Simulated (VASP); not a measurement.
# LuAl3N4 (F-43m) in VASP: single point with PBE

Aim: the single point of LuAl3N4 with PBE.

All numbers are computed with VASP 6.6.1; they aren't measurements. Logs are shortened: lines on timing, memory, paths and dates and some standing lists are left out, and cuts for length are marked.

## 1. The cell of the first run

The structure is cubic, space group F-43m (No. 216). Conventional cell: a = 8.980 Å, b = 8.980 Å, c = 8.980 Å, α = 90.00°, β = 90.00°, γ = 90.00°. Lu (site symmetry -43m) has 4 N at 2.08 Å within 2.8 Å. Within 4.9 Å of Al (site symmetry -43m) lie 12 N at 3.70 Å and 8 Al at 3.89 Å and 6 Lu at 4.49 Å. Al (site symmetry -43m) has 4 N at 1.81 Å within 2.4 Å. Within 4.9 Å of Al (site symmetry -43m) lie 12 N at 3.75 Å and 10 Al at 3.89 to 4.49 Å and 4 Lu at 3.89 Å. N (site symmetry 3m) has 1 Al at 1.81 Å and 1 Lu at 2.08 Å within 2.4 Å.

The cell was generated, and may not be a known phase.

## 2. Single point, PBE

Contents of INCAR:

```
SYSTEM = LuAl3N4
PREC = Accurate
ENCUT = 600
EDIFF = 1E-6
ISMEAR = 0
SIGMA = 0.15
LREAL = .False.
LASPH = .True.
NELM = 120
ALGO = Normal
ISIF = 2
LWAVE = .False.
LCHARG = .False.
GGA = PE
NBANDS = 37
GGA_COMPAT = .False.
```

Contents of KPOINTS:

```
regular mesh
0
Gamma
  3 3 3
  0 0 0
```

Contents of POSCAR:

```
LuAl3N4
1.0
    0.0000000000      4.4899072138      4.4899072138
    4.4899072138      0.0000000000      4.4899072138
    4.4899072138      4.4899072138      0.0000000000
Lu Al N
1 3 4
Direct
    0.2500000000      0.2500000000      0.2500000000
    0.7500000000      0.7500000000      0.7500000000
    0.5000000000      0.5000000000      0.5000000000
    0.0000000000      0.0000000000      0.0000000000
    0.3838507549      0.3838507549      0.3838507549
    0.3838507549      0.3838507549      0.8484477352
    0.3838507549      0.8484477352      0.3838507549
    0.8484477352      0.3838507549      0.3838507549
```

Potentials or basis: VASP PAW PBE potentials, release 64 (Lu, Al, N).

Launch:

```console
$ cat potpaw_PBE.64/Lu/POTCAR potpaw_PBE.64/Al/POTCAR potpaw_PBE.64/N/POTCAR > POTCAR
$ mpirun -np 1 vasp_std > vasp.out
```

OUTCAR:

```text
SYSTEM = LuAl3N4
   PREC = Accurate
   ENCUT = 600
   EDIFF = 1E-6
   ISMEAR = 0
   LREAL = .False.
   LASPH = .True.
   NELM = 120
   ISIF = 2
   GGA = PE

 ion  position               nearest neighbor table
   1  0.250  0.250  0.250-   5 2.08   6 2.08   7 2.08   8 2.08
   2  0.750  0.750  0.750-
   3  0.500  0.500  0.500-   6 1.81   7 1.81   8 1.81   5 1.81
   4  0.000  0.000  0.000-
   5  0.384  0.384  0.384-   3 1.81   1 2.08
   6  0.384  0.384  0.848-   3 1.81   1 2.08
   7  0.384  0.848  0.384-   3 1.81   1 2.08
   8  0.848  0.384  0.384-   3 1.81   1 2.08

  LATTYP: Found a face centered cubic cell.
 ALAT       =     8.9798144276

  Lattice vectors:

 A1 = (   0.0000000000,   4.4899072138,   4.4899072138)
 A2 = (   4.4899072138,   0.0000000000,   4.4899072138)
 A3 = (   4.4899072138,   4.4899072138,   0.0000000000)

Analysis of symmetry for initial positions (statically):
=====================================================================
 Subroutine PRICEL returns:
 Original cell was already a primitive cell.

 Routine SETGRP: Setting up the symmetry group for a
 face centered cubic supercell.

 Subroutine GETGRP returns: Found 24 space group operations
 (whereof 24 operations were pure point group operations)
 out of a pool of 48 trial point group operations.

The static configuration has the point symmetry T_d .

Analysis of symmetry for dynamics (positions and initial velocities):
=====================================================================
 Subroutine PRICEL returns:
 Original cell was already a primitive cell.

 Routine SETGRP: Setting up the symmetry group for a
 face centered cubic supercell.

 Subroutine GETGRP returns: Found 24 space group operations
 (whereof 24 operations were pure point group operations)
 out of a pool of 48 trial point group operations.

The dynamic configuration has the point symmetry T_d .

 Subroutine INISYM returns: Found 24 space group operations
 (whereof 24 operations are pure point group operations),
 and found     1 'primitive' translations

----------------------------------------------------------------------------------------

                                     Primitive cell

  volume of cell :     181.0265

  direct lattice vectors                    reciprocal lattice vectors
     0.000000000  4.489907214  4.489907214    -0.111360876  0.111360876  0.111360876
     4.489907214  0.000000000  4.489907214     0.111360876 -0.111360876  0.111360876
     4.489907214  4.489907214  0.000000000     0.111360876  0.111360876 -0.111360876

  length of vectors
     6.349687676  6.349687676  6.349687676     0.192882695  0.192882695  0.192882695

  position of ions in fractional coordinates (direct lattice)
     0.250000000  0.250000000  0.250000000
     0.750000000  0.750000000  0.750000000
     0.500000000  0.500000000  0.500000000
     0.000000000  0.000000000  0.000000000
     0.383850755  0.383850755  0.383850755
     0.383850755  0.383850755  0.848447735
     0.383850755  0.848447735  0.383850755
     0.848447735  0.383850755  0.383850755

  ion indices of the primitive-cell ions
   primitive index   ion index
                 1           1
                 2           2
                 3           3
                 4           4
                 5           5
                 6           6
                 7           7
                 8           8

----------------------------------------------------------------------------------------

 KPOINTS: regular mesh

Automatic generation of k-mesh.
 Grid dimensions read from file:
 generate k-points for:    3    3    3

 Generating k-lattice:

  Cartesian coordinates                     Fractional coordinates (reciprocal lattice)
    -0.037120292  0.037120292  0.037120292     0.333333333  0.000000000  0.000000000
     0.037120292 -0.037120292  0.037120292     0.000000000  0.333333333  0.000000000
     0.037120292  0.037120292 -0.037120292     0.000000000  0.000000000  0.333333333

  Length of vectors
     0.064294232  0.064294232  0.064294232

  Shift w.r.t. Gamma in fractional coordinates (k-lattice)
     0.000000000  0.000000000  0.000000000

 Subroutine IBZKPT returns following result:
 ===========================================

 Found      4 irreducible k-points:

 Following reciprocal coordinates:
            Coordinates               Weight
  0.000000  0.000000  0.000000      1.000000
  0.333333  0.000000  0.000000      8.000000
  0.333333  0.333333  0.000000      6.000000
 -0.333333  0.333333  0.000000     12.000000
   k-points           NKPTS =      4   k-points in BZ     NKDIM =      4   number of bands    NBANDS=     37
   number of dos      NEDOS =    301   number of ions     NIONS =      8
   total plane-waves  NPLWV = 157464
   dimension x,y,z NGX =    54 NGY =   54 NGZ =   54
   dimension x,y,z NGXF=   108 NGYF=  108 NGZF=  108
   ions per type =               1   3   4
   NGX,Y,Z   is equivalent  to a cutoff of  14.14, 14.14, 14.14 a.u.
   NGXF,Y,Z  is equivalent  to a cutoff of  28.28, 28.28, 28.28 a.u.
 SYSTEM =  LuAl3N4
   PREC   = accura    normal or accurate (medium, high low for compatibility)
   ISTART =      0    job   : 0-new  1-cont  2-samecut
   ICHARG =      2    charge: 1-file 2-atom 10-const
   ISPIN  =      1    spin polarized calculation?
   LNONCOLLINEAR =      F non collinear calculations
   LSORBIT =      F    spin-orbit coupling
   LASPH  =      T    aspherical Exc in radial PAW
   ENCUT  =  600.0 eV  44.10 Ry    6.64 a.u.  12.68 12.68 12.68*2*pi/ulx,y,z
   NELM   =    120;   NELMIN=  2; NELMDL= -5     # of ELM steps
   EDIFF  = 0.1E-05   stopping-criterion for ELM
   LREAL  =      F    real-space projection
   EDIFFG = 0.1E-04   stopping-criterion for IOM
   NSW    =      0    number of steps for IOM
   IBRION =     -1    ionic relax: 0-MD 1-quasi-New 2-CG
   NFREE  =      0    steps in history (QN), initial steepest desc. (CG)
   ISIF   =      2    stress and relaxation
   ISYM   =      2    0-nonsym 1-usesym 2-fastsym
   POTIM  = 0.5000    time-step for ionic-motion
   TEBEG  =    0.0;   TEEND  =   0.0 temperature during run
   PSTRESS=    0.0 pullay stress
   NELECT =      54.0000    total number of electrons
   NUPDOWN=      -1.0000    fix difference up-down
   EMIN   =  10.00;   EMAX   =-10.00  energy-range for DOS
   EFERMI =   0.00;   METHOD = LEGACY
   ISMEAR =     0;   SIGMA  =   0.15  broadening in eV -4-tet -1-fermi 0-gaus
   EFERMI_NEDOS =   21; number of points for ismear=-14 and -15
   IALGO  =     38    algorithm
   IMIX   =      4    mixing-type and parameters
     AMIX     =   0.40;   BMIX     =  1.00
     AMIX_MAG =   1.60;   BMIX_MAG =  1.00
  volume/ion in A,a.u.               =      22.63       152.70
  Fermi-wavevector in a.u.,A,eV,Ry     =   1.093852  2.067081 16.279548  1.196513
  Thomas-Fermi vector in A             =   2.230146
   LORBIT       =      0    0 simple, 1 ext, 2 COOP (PROOUT), +10 PAW based schemes
   GGA     = PE    functional components
   LHFCALC =     F    Hartree Fock is set to
   AEXX    =    0.0000 exact exchange contribution
   IVDW    =     0    specifies the selected vdW correction
   LEPSILON=     F    determine dielectric tensor
   LRPA    =     F    only Hartree local field effects (RPA)
 non-spin polarized calculation
 Gauss-broadening in eV      SIGMA  =   0.15
  energy-cutoff  :      600.00
  volume of cell :      181.03
 maximum number of plane-waves:      6051
 NGX is ok and might be reduce to    54

 number of electron      54.0000009 magnetization

 Free energy of the ion-electron system (eV)
  ---------------------------------------------------
  ext. energy  EPLUGINS =         0.00000000
  ---------------------------------------------------
  free energy    TOTEN  =       -41.68256352 eV

  energy without entropy =      -41.58537867  energy(sigma->0) =      -41.63397110

 E-fermi :   0.5963     XC(G=0):  -8.2692

 val. band max:        0.5443171873   @ k =  -0.3333   0.3333   0.0000
 cond. band min:       0.6928056383   @ k =   0.3333   0.0000   0.0000
 fundamental gap:      0.1484884510
 Fermi energy:         0.5963231049

 k-point     1 :       0.0000    0.0000    0.0000
  band No.  band energies     occupation
      1     -52.6275      2.00000
      2     -23.5052      2.00000
      3     -23.5052      2.00000
      4     -23.5052      2.00000
      5     -12.4965      2.00000
      6     -11.1177      2.00000
[... 29 lines left out ...]
     36       7.5451      0.00000
     37       7.5668      0.00000

 k-point     2 :       0.3333    0.0000    0.0000
  band No.  band energies     occupation
      1     -52.6275      2.00000
      2     -23.5061      2.00000
      3     -23.5053      2.00000
      4     -23.5053      2.00000
      5     -12.3347      2.00000
      6     -11.3296      2.00000
[... 29 lines left out ...]
     36       7.6458      0.00000
     37       7.6470      0.00000

 k-point     3 :       0.3333    0.3333    0.0000
  band No.  band energies     occupation
      1     -52.6275      2.00000
      2     -23.5062      2.00000
      3     -23.5055      2.00000
      4     -23.5055      2.00000
      5     -12.2654      2.00000
      6     -11.4147      2.00000
[... 29 lines left out ...]
     36       6.8412      0.00000
     37       7.7935      0.00000

 k-point     4 :      -0.3333    0.3333    0.0000
  band No.  band energies     occupation
      1     -52.6275      2.00000
      2     -23.5065      2.00000
      3     -23.5057      2.00000
      4     -23.5055      2.00000
      5     -12.1785      2.00000
      6     -11.5164      2.00000
[... 29 lines left out ...]
     36       7.1987      0.00000
     37       7.6722      0.00000

------------------------ aborting loop because EDIFF is reached ----------------------------------------

  FORCE on cell =-STRESS in cart. coord.  units (eV):
  Direction    XX          YY          ZZ          XY          YZ          ZX
  --------------------------------------------------------------------------------------
  -------------------------------------------------------------------------------------
  Total        0.6979465      0.6979465      0.6979465      0.0000000      0.0000000     -0.0000000
  in kB        6.1771850      6.1771850      6.1771850      0.0000000      0.0000000     -0.0000000
  external PRESSURE =       6.1771850 kB  Pullay stress =       0.0000000 kB

 VOLUME and BASIS-vectors are now :
 -----------------------------------------------------------------------------
  energy-cutoff  :      600.00
  volume of cell :      181.03
      direct lattice vectors                 reciprocal lattice vectors
     0.000000000  4.489907214  4.489907214    -0.111360876  0.111360876  0.111360876
     4.489907214  0.000000000  4.489907214     0.111360876 -0.111360876  0.111360876
     4.489907214  4.489907214  0.000000000     0.111360876  0.111360876 -0.111360876

 POSITION                                       TOTAL-FORCE (eV/Angst)
 -----------------------------------------------------------------------------------
      2.24495      2.24495      2.24495         0.000000      0.000000      0.000000
      6.73486      6.73486      6.73486         0.000000     -0.000000      0.000000
      4.48991      4.48991      4.48991         0.000000     -0.000000      0.000000
      0.00000      0.00000      0.00000         0.000000     -0.000000      0.000000
      3.44691      3.44691      3.44691         0.099311      0.099311      0.099311
      5.53291      5.53291      3.44691        -0.099311     -0.099311      0.099311
      5.53291      3.44691      5.53291        -0.099311      0.099311     -0.099311
      3.44691      5.53291      5.53291         0.099311     -0.099311     -0.099311
 -----------------------------------------------------------------------------------
    total drift:                                0.000001      0.000001      0.000001

  FREE ENERGIE OF THE ION-ELECTRON SYSTEM (eV)
  ---------------------------------------------------
  free  energy   TOTEN  =       -41.6825635166 eV

  energy  without entropy=      -41.5853786740  energy(sigma->0) =      -41.63397110
```

It took 84 s on 1 thread of Intel Xeon 8481C, shared host; peak memory 0.41 GiB.

What came out:

```yaml
Free_energy: -41.6826 eV
Pressure: 0.6 GPa
Largest_force: 0.172 eV/Å
Band_gap_on_the_k_mesh: zero (bands 27 and 28 overlap by 0.66 eV)
```

Forces on the atoms (eV/Å):
```
Lu   0.000  0.000  0.000
Al   0.000  0.000  0.000
Al   0.000  0.000  0.000
Al   0.000  0.000  0.000
N    0.099  0.099  0.099
N   -0.099 -0.099  0.099
N   -0.099  0.099 -0.099
N    0.099 -0.099 -0.099
```

Levels at points of the mesh, in eV from the Fermi level:
```tsv
k point	band 24	band 25	band 26	band 27	band 28	band 29
(0.00, 0.00, 0.00)	-1.04	-1.04	-1.04	0.61	0.61	0.61
```

Caveat: the k points lie up to 0.40 Å⁻¹ apart, too coarse for converged energies and pressures of a metal; spin-orbit coupling is left out, which moves the levels of the heavy elements.

The gap in the log of VASP goes by the Fermi energy; the results here count the filled bands.